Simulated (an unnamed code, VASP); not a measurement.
## One calculation of Hg3W, two programs

```
CELL_PARAMETERS angstrom
-2.87494 2.87494 2.87494
2.87494 -2.87494 2.87494
2.87494 2.87494 -2.87494
ATOMIC_POSITIONS crystal
Hg 0.00000 0.50000 0.50000
Hg 0.50000 0.00000 0.50000
Hg 0.50000 0.50000 0.00000
W 0.00000 0.00000 0.00000
```

Alike in both runs: functional PBE; k mesh 12 × 12 × 12; occupations gaussian, width 0.1 eV; no spin polarisation.

The unnamed code relaxed the structure, and its values are those at the end. VASP's run is a single point on that final structure, the one shown.

```csv
,VASP,unnamed code
version,VASP 6.6.1,unnamed code
potentials or method,"VASP PAW PBE potentials, release 64 (Hg, W_sv)","scalar-relativistic, plane waves, PAW"
plane-wave cutoff (eV),520,420
valence electrons in the cell,50,74
```

```csv
,VASP,unnamed code,unnamed code less VASP
gap on the k mesh at the Fermi level (eV),none,none,-
pressure (GPa),0.6,0.0,-0.55
```

A gap of «none» marks a metal or a gap that the smearing closes. VASP's potentials hold 50 valence electrons a cell and the unnamed code's 74, so a difference there can come from the potentials and not from the codes.

Neither program's run includes spin-orbit coupling.

Time and hardware:

|  | unnamed code | VASP |
| --- | --- | --- |
| wall time | 60 s | not given |
| run on | 1 thread | 1 core |
| processor | Intel Xeon at 2.8 GHz (Skylake/Cascade Lake) | AMD EPYC 9R45 (Zen 5) |
| launch command | `dft run input.yaml --threads 1 --pin off --max-ram 2560MiB --backend cpu --events-out ev --progress --plain --runs-dir out` | `mpirun -np 1 vasp_std > vasp.out` |

Each time is that of a single run on a shared host, so it is rough. The unnamed code's time covers its whole relaxation, of 4 steps. The unnamed code was a development build. These times show the scale of the cost.
